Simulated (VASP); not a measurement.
## Sn3As: relaxation of cell and atoms with PBE

Sn3As:

```
Sn As
1.0
     4.54563    0.00000    0.00000
     0.00000    4.54563    0.00000
     0.00000    0.00000    4.54563
Sn As
3 1
Direct
  0.50000 0.00000 0.50000
  0.00000 0.50000 0.50000
  0.50000 0.50000 0.00000
  0.00000 0.00000 0.00000
```

The cell was generated, and may not be a known phase.

```json
{"Program": "VASP 6.6.1", "Task": "relaxation of cell and atoms", "Functional": "PBE", "Potentials or basis": "VASP PAW PBE potentials, release 64 (Sn_d, As)", "Cutoff": "600 eV", "k mesh": "4 × 4 × 4", "Occupations": "gaussian, width 0.1 eV", "Spin": "no spin polarisation", "Dipole correction": "no", "Further INCAR settings": "ALGO = Normal; EDIFF = 1e-06; IBRION = 2; EDIFFG = -0.04; NSW = 90; ISIF = 3"}
```

* Relaxed volume: 25.58 Å³/atom
* Relaxed cell: a = 4.677 Å, b = 4.677 Å, c = 4.677 Å, α = 90.00°, β = 90.00°, γ = 90.00°
* Space group after relaxing (to 0.1 Å): Pm-3m (No. 221)
* Energy gained by relaxing: 36.5 meV/atom
* Ionic steps: 3
* Pressure after relaxing: 0.0 GPa
* Band gap on the k mesh: zero (an odd number of electrons rules out a gap without spin polarisation)

Step by step:
```
step  energy change (eV)  largest force (eV/Å)  pressure (GPa)  volume (Å³)
   1              0.0000                0.0000            6.03        93.93
   2             -0.1187                0.0000           -2.04       106.45
   3             -0.1462                0.0000            0.00       102.33
```

Final structure:
```
Sn As
1.0
     4.67734    0.00000    0.00000
     0.00000    4.67734    0.00000
     0.00000    0.00000    4.67734
Sn As
3 1
Direct
  0.50000 0.00000 0.50000
  0.00000 0.50000 0.50000
  0.50000 0.50000 0.00000
  0.00000 0.00000 0.00000
```

Levels at points of the mesh, in eV from the Fermi level:
```
           k point  band 19  band 20  band 21  band 22  band 23  band 24  band 25  band 26  band 27  band 28
(0.00, 0.00, 0.00)    -4.80    -4.07    -4.07    -4.07     0.83     0.83     0.83     2.36     2.36     2.36
(0.50, 0.00, 0.00)    -4.36    -2.55    -2.55    -1.87    -1.87    -1.03    -0.21     2.50     2.69     2.92
(0.50, 0.50, 0.00)    -7.95    -1.99    -1.46    -1.22    -1.22    -0.58     0.06     0.06     0.08     4.10
(0.50, 0.50, 0.50)    -6.88    -5.08    -5.08    -5.08    -4.92     3.48     3.48     3.48     6.15     6.15
```

Wall time 100 s on 1 thread of Intel Xeon 8259CL, on a shared host, peak memory 0.22 GiB.

Caveat: spin-orbit coupling is left out, which moves the levels of the heavy elements.
